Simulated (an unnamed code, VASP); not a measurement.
## Two plane-wave programs on BiPb4

File INCAR:

```
ALGO     = Normal         # electronic algorithm
DIPOL    = 0.5 0.5 0.500
EDIFF    = 1E-6           # SCF threshold, eV
ENCUT    = 520            # plane-wave cutoff, eV
GGA      = PE             # functional
IDIPOL   = 3            
ISIF     = 2              # what is computed and relaxed
ISMEAR   = -1             # smearing method
LASPH    = True           # aspherical terms in the spheres
LCHARG   = True           # write CHGCAR
LDIPOL   = True         
LELF     = True           # ELF
LREAL    = False          # projectors in reciprocal space
LVACPOTAV= True         
LVHAR    = True         
LWAVE    = False          # write WAVECAR
NBANDS   = 44             # bands
NELM     = 80             # most SCF steps
PREC     = Accurate       # precision mode
SIGMA    = 0.08           # smearing width, eV
```

File KPOINTS:

```
k-points
0
Gamma
  12 12 1
```

POSCAR

```
BiPb4
1.0
    3.5630884189      0.0000000000      0.0000000000
   -1.7815442094      3.0857250867      0.0000000000
    0.0000000000      0.0000000000     27.6370000000
Pb Bi
4 1
Direct
    0.8333333333      0.1666666667      0.2958165965
    0.1666666667      0.8333333333      0.3943969012
    0.8333333333      0.1666666667      0.6056030995
    0.1666666667      0.8333333333      0.7041834014
    0.5000000000      0.5000000000      0.5000000014
```

Input for the unnamed code:

```yaml
crystal:
  lattice:
    - [3.5630884189, 0.0, 0.0]
    - [-1.7815442094, 3.0857250867, 0.0]
    - [0.0, 0.0, 27.637]
  atoms:
    - { symbol: Pb, position: [0.8333333333, 0.1666666667, 0.2958165965] }
    - { symbol: Pb, position: [0.1666666667, 0.8333333333, 0.3943969012] }
    - { symbol: Bi, position: [0.5, 0.5, 0.5000000014] }
    - { symbol: Pb, position: [0.8333333333, 0.1666666667, 0.6056030995] }
    - { symbol: Pb, position: [0.1666666667, 0.8333333333, 0.7041834014] }
kpoints:
  mp_grid: { grid: [12, 12, 1] }
scf:
  occupations: { method: fermi_dirac, width: 0.08 }
hamiltonian:
  xc: pbe
  pseudopotentials: { kind: paw }
output:
  forces: true
  stress: true
  eigenvalues: true
efield:
  axis: 3
  amplitude: 0
  dipole_correction: true
```

Alike in both runs: task single point; functional PBE; k mesh 12 × 12 × 1; occupations fermi-dirac, width 0.08 eV; no spin polarisation.

|  | VASP | unnamed code |
| --- | --- | --- |
| version | VASP 6.6.1 | unnamed code |
| potentials or method | VASP PAW PBE potentials, release 64 (Pb_d, Bi_d) | PAW with the unnamed code's default frozen-core files, scalar-relativistic |
| plane-wave cutoff (eV) | 520 | 420 |
| valence electrons in the cell | 71 | 71 |

```tsv
	VASP	unnamed code	unnamed code less VASP
rms of the force components (eV/Å)	0.051	0.050	-0.0005
```

With one functional, cell and mesh, what is left measures potentials, basis and numerics.

Spin-orbit coupling is off throughout.

Time and hardware:

- unnamed code: 13 s of wall time on 2 threads of an Arm Neoverse V1, started by `dft run input.yaml --threads 2 --pin off --max-ram 4096MiB --backend cpu --events-out ev --progress --plain --runs-dir out`.

Each run was timed once on a shared host, so it is rough. A run may also have computed things that aren't shown. The unnamed code was a development build.
